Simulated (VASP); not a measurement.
Here is a VASP 6.6.1 calculation.

File INCAR:

```
PREC = Accurate
ENCUT = 520
EDIFF = 1E-6
ISMEAR = 1
SIGMA = 0.001
LREAL = False
LASPH = True
NELM = 100
ALGO = Normal
ISIF = 2
LWAVE = False
LCHARG = False
GGA = PE
NBANDS = 51
```

The input KPOINTS:

```
Automatic mesh
0
Gamma
  4 4 4
```

The input POSCAR:

```
KRhCl2F6
1.0
    0.0000000000      4.1163360000      4.1163360000
    4.1163360000      0.0000000000      4.1163360000
    4.1163360000      4.1163360000      0.0000000000
K F Rh Cl
1 6 1 2
Direct
    0.5000000000      0.5000000000      0.5000000000
    0.7760000000      0.2240000000      0.2240000000
    0.2240000000      0.7760000000      0.2240000000
    0.2240000000      0.7760000000      0.7760000000
    0.7760000000      0.2240000000      0.7760000000
    0.2240000000      0.2240000000      0.7760000000
    0.7760000000      0.7760000000      0.2240000000
    0.0000000000      0.0000000000      0.0000000000
    0.2500000000      0.2500000000      0.2500000000
    0.7500000000      0.7500000000      0.7500000000
```

Potentials or basis: VASP PAW PBE potentials, release 64 (K_sv, F, Rh_pv, Cl).

The run is started by

```bash
$ cat potpaw_PBE.64/K_sv/POTCAR potpaw_PBE.64/F/POTCAR potpaw_PBE.64/Rh_pv/POTCAR potpaw_PBE.64/Cl/POTCAR > POTCAR
$ mpirun -np 1 vasp_std > vasp.out
```

Question: Predict the band gap on the k mesh.

Answer: Zero (bands 40 and 41 overlap by 0.63 eV).

Question: What does it give for the largest force?

Answer: 0.364 eV/Å.

Forces on the atoms (eV/Å):
```
K    0.000  0.000  0.000
F   -0.364  0.000  0.000
F    0.000 -0.364  0.000
F    0.364  0.000  0.000
F    0.000  0.364  0.000
F    0.000  0.000 -0.364
F    0.000  0.000  0.364
Rh   0.000  0.000  0.000
Cl   0.000  0.000  0.000
Cl   0.000  0.000  0.000
```

The PBE single point behind this (10 atoms in its input) took 94 s on one MPI rank of Intel Xeon Platinum 8488C (Sapphire Rapids). The host was shared with other jobs.
